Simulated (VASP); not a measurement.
BAs, 2 atoms in the cell. The structure is orthorhombic, space group Imm2 (No. 44). Conventional cell: a = 3.348 Å, b = 3.382 Å, c = 4.793 Å, α = 90.00°, β = 90.00°, γ = 90.00°. B (site symmetry mm2) has 4 As at 2.06 to 2.07 Å within 2.7 Å. As (site symmetry mm2) has 4 B at 2.06 to 2.07 Å within 2.7 Å. 

- Program: VASP 6.6.1
- Task: single point
- Functional: r2SCAN
- Potentials or basis: VASP PAW PBE potentials, release 64 (B, As)
- Cutoff: 550 eV
- k mesh: 8 × 8 × 8
- Occupations: gaussian, width 0.01 eV
- Spin: non-collinear spin, zero start, spin-orbit coupling
- Starting moments: [[0.0, 0.0, 0.0], [0.0, 0.0, 0.0]] μB
- Dipole correction: no
- Further INCAR settings: ALGO = Normal; EDIFF = 1e-06; NBANDS = 20

Potentials or basis: VASP PAW PBE potentials, release 64 (B, As).

The run is started by

```sh
$ cat potpaw_PBE.64/B/POTCAR potpaw_PBE.64/As/POTCAR > POTCAR
$ cp INCAR.step1 INCAR
$ mpirun -np 1 vasp_ncl > vasp.out
$ cp INCAR.step2 INCAR
$ mpirun -np 1 vasp_ncl > vasp.out
```

Hardware: 1 thread of Oxide Virtual Turin-like Processor, on a shared host.

Problem. How long does it take, and how much memory?

Solution. Run time: 38 min on 1 thread of Oxide Virtual Turin-like Processor, with other jobs on the host, peak memory 0.34 GiB. Counts: k points 164.
